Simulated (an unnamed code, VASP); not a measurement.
**Cr2BO3F in VASP and in the unnamed code**

INCAR

```
SYSTEM = Cr2BO3F
PREC = Accurate
ENCUT = 520
EDIFF = 1E-6
ISMEAR = 1
SIGMA = 0.0162
LREAL = .False.
LASPH = .True.
NELM = 120
ALGO = Normal
ISIF = 2
LWAVE = .False.
LCHARG = .False.
GGA = RE
NBANDS = 65
GGA_COMPAT = .False.
```

KPOINTS

```
Automatic mesh
0
Gamma
  4 3 3
  0 0 0
```

POSCAR

```
Cr2BO3F
1.0
    5.2573970000      0.6627740000     -0.4381160000
    0.1669780000      6.1178230000      0.7120820000
    0.4924770000     -0.7445780000      5.6774510000
B Cr O F
2 4 6 2
Direct
    0.0611010000      0.3264690000      0.3920050000
    0.2128890000      0.5057180000      0.0799440000
    0.6536070000      0.2666820000      0.1503370000
    0.0869800000      0.7606630000      0.4424110000
    0.7449480000      0.1410800000      0.6519000000
    0.5443890000      0.7913920000      0.1370600000
    0.5081890000      0.5157280000      0.8161840000
    0.8615650000      0.5359150000      0.9081320000
    0.5238620000      0.8080050000      0.6830030000
    0.4025220000      0.4263660000      0.5035820000
    0.7248570000      0.5417320000      0.4613680000
    0.2441600000      0.1376670000      0.8642430000
    0.1185350000      0.0400250000      0.1489640000
    0.3727950000      0.0914040000      0.3985940000
```

Input for the unnamed code:

```yaml
crystal:
  lattice:
    - [5.257397, 0.662774, -0.438116]
    - [0.166978, 6.117823, 0.712082]
    - [0.492477, -0.744578, 5.677451]
  atoms:
    - { symbol: B, position: [0.061101, 0.326469, 0.392005] }
    - { symbol: B, position: [0.212889, 0.505718, 0.079944] }
    - { symbol: Cr, position: [0.653607, 0.266682, 0.150337] }
    - { symbol: Cr, position: [0.08698, 0.760663, 0.442411] }
    - { symbol: Cr, position: [0.744948, 0.14108, 0.6519] }
    - { symbol: Cr, position: [0.544389, 0.791392, 0.13706] }
    - { symbol: O, position: [0.508189, 0.515728, 0.816184] }
    - { symbol: O, position: [0.861565, 0.535915, 0.908132] }
    - { symbol: O, position: [0.523862, 0.808005, 0.683003] }
    - { symbol: O, position: [0.402522, 0.426366, 0.503582] }
    - { symbol: O, position: [0.724857, 0.541732, 0.461368] }
    - { symbol: O, position: [0.24416, 0.137667, 0.864243] }
    - { symbol: F, position: [0.118535, 0.040025, 0.148964] }
    - { symbol: F, position: [0.372795, 0.091404, 0.398594] }
kpoints:
  mp_grid: { grid: [4, 3, 3], shift: [0.0, 0.0, 0.0] }
magnetization:
  spin_polarized: false
scf:
  occupations: { method: methfessel_paxton, width: 0.0162 }
  lower_state_search: "off"
  max_iter: 200
hamiltonian:
  pseudopotentials: { kind: paw }
  xc: revpbe
basis:
  ecutwfc: 420
  fft_grid_basis: typed
output:
  forces: true
  stress: true
  eigenvalues: true
  bader: true
  populations: true
  elf: true
  write_potential: true
  volumetric_format: npy
  dos:
    e_range: [-12, 8]
    de: 0.05
    projected: { site_lists: { B: [B], Cr: [Cr], F: [F], O: [O] } }
checkpoint:
  read: saved_state
```

Alike in both runs: task single point; functional revPBE; k mesh 4 × 3 × 3; occupations methfessel-paxton of order 1, width 0.0162 eV; no spin polarisation.

|  | VASP | unnamed code |
| --- | --- | --- |
| version | VASP 6.6.1 | unnamed code |
| potentials or method | VASP PAW PBE potentials, release 64 (B, Cr_pv, O, F) | PAW plane waves |
| plane-wave cutoff (eV) | 520 | 420 |
| valence electrons in the cell | 104 | 112 |

VASP gave:

| Item | Value |
| --- | --- |
| rms of the force components (eV/Å) | 1.585 |

Question: What did the unnamed code give for the same quantities?

Answer: rms of the force components (eV/Å): 1.591.

VASP's potentials were made for PBE, not for revPBE. Atom by atom the forces differ by 0.008 eV/Å (rms over components). VASP's potentials hold 104 valence electrons a cell and the unnamed code's 112, so a difference there can come from the potentials and not from the codes.

The k mesh is coarse, so the values compare programs but aren't converged.
